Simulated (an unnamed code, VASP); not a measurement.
## ZnSnN in VASP and in the unnamed code

```
CELL_PARAMETERS angstrom
3.33453 0.29601 -0.03347
0.47610 3.33317 -0.13368
0.01720 0.20669 4.55351
ATOMIC_POSITIONS crystal
Zn 0.50138 0.49883 0.59462
Sn 0.99893 0.00063 0.04651
N 0.49968 0.00053 0.35887
```

Change from the starting cell: the structure that the rattled cell fell into.

Alike in both runs: functional PBE; k mesh 6 × 6 × 4; occupations gaussian, width 0.1 eV; no spin polarisation.

The unnamed code relaxed the structure, and its values are those at the end. VASP's run is a single point on that final structure, the one shown.

|  | VASP | unnamed code |
| --- | --- | --- |
| version | VASP 6.6.1 | unnamed code |
| potentials or method | VASP PAW PBE potentials, release 64 (Zn, Sn_d, N), cutoff 520 eV | scalar-relativistic, plane waves, PAW |
| valence electrons in the cell | 31 | 31 |

The unnamed code gave:

| Quantity | Value |
| --- | --- |
| gap on the k mesh at the Fermi level (eV) | none |
| pressure (GPa) | 0.1 |
| rms of the force components (eV/Å) | 0.002 |

What did VASP give for the same quantities?

gap on the k mesh at the Fermi level (eV): none; pressure (GPa): 0.4; rms of the force components (eV/Å): 0.022.

A gap of «none» marks a metal or a gap that the smearing closes.

Cost of the runs:

- unnamed code: 154 s of wall time on 1 thread of an AMD EPYC (Zen 3), started by `dft run input.yaml --threads 1 --pin off --max-ram 2560MiB --backend cpu --events-out ev --progress --plain --runs-dir out`.

Each time is that of a single run on a host shared with other jobs, which can slow it. The unnamed code's time covers its whole relaxation, of 12 steps. The unnamed code was a development build. These times show the scale of the cost.
